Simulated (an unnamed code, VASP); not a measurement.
## Two plane-wave programs on Tl

File INCAR:

```
PREC = Accurate ; ENCUT = 520
EDIFF = 1E-7 ; ISMEAR = -1
SIGMA = 0.05 ; LREAL = F
LASPH = T ; NELM = 100
ALGO = Fast ; ISIF = 2
LWAVE = F ; LCHARG = F
GGA = PE ; NBANDS = 26
```

KPOINTS

```
Automatic mesh
0
Gamma
  9 9 9
```

POSCAR

```
Tl
1.0
    1.8159832988      1.0484584464      8.4020346178
   -1.8159832988      1.0484584464      8.4020346178
    0.0000000000     -2.0969168928      8.4020346178
Tl
3
Direct
    0.7790593400      0.7790593400      0.7790593400
    0.2209406600      0.2209406600      0.2209406600
    0.0000000000      0.0000000000      0.0000000000
```

The input input.yaml:

```yaml
crystal:
  lattice:
    - [1.8159832988, 1.0484584464, 8.4020346178]
    - [-1.8159832988, 1.0484584464, 8.4020346178]
    - [0.0, -2.0969168928, 8.4020346178]
  atoms:
    - { symbol: Tl, position: [0.77905934, 0.77905934, 0.77905934] }
    - { symbol: Tl, position: [0.22094066, 0.22094066, 0.22094066] }
    - { symbol: Tl, position: [0.0, 0.0, 0.0] }
hamiltonian:
  xc: pbe
  pseudopotentials: { kind: paw }
kpoints:
  mp_grid: { grid: [9, 9, 9] }
scf:
  occupations: { method: fermi_dirac, width: 0.05 }
output:
  forces: true
  stress: true
  eigenvalues: true
```

Alike in both runs: task single point; functional PBE; k mesh 9 × 9 × 9; occupations fermi-dirac, width 0.05 eV; no spin polarisation.

```csv
,VASP,unnamed code
version,VASP 6.6.1,unnamed code
potentials or method,"VASP PAW PBE potentials, release 64 (Tl_d)",unnamed-code PAW
plane-wave cutoff (eV),520,420
valence electrons in the cell,39,39
```

The unnamed code gave:

| Property | Result |
| --- | --- |
| gap on the k mesh at the Fermi level (eV) | none |
| pressure (GPa) | -0.4 |
| traceless stress, the component that is largest in VASP (GPa) | 0.12 |

Problem. Which values does VASP return?

Solution. gap on the k mesh at the Fermi level (eV): none; pressure (GPa): -0.5; traceless stress, the component that is largest in VASP (GPa): 0.13.

A gap of «none» marks a metal or a gap that the smearing closes.

Spin-orbit coupling is off throughout.

Cost of the runs:

|  | VASP | unnamed code |
| --- | --- | --- |
| wall time | not given | 2.2 s |
| run on | 1 core | 2 threads |
| processor | virtual AMD Turin | Intel Xeon Platinum 8581C (Emerald Rapids) |
| launch command | `mpirun -np 1 vasp_std > vasp.out` | `dft run input.yaml --threads 2 --pin off --max-ram 5120MiB --backend cpu --events-out ev --progress --plain --runs-dir out` |

Each time is that of a single run on a shared host, so it is rough. A time includes anything else that the run computed. The unnamed code was a development build. These times show the scale of the cost.
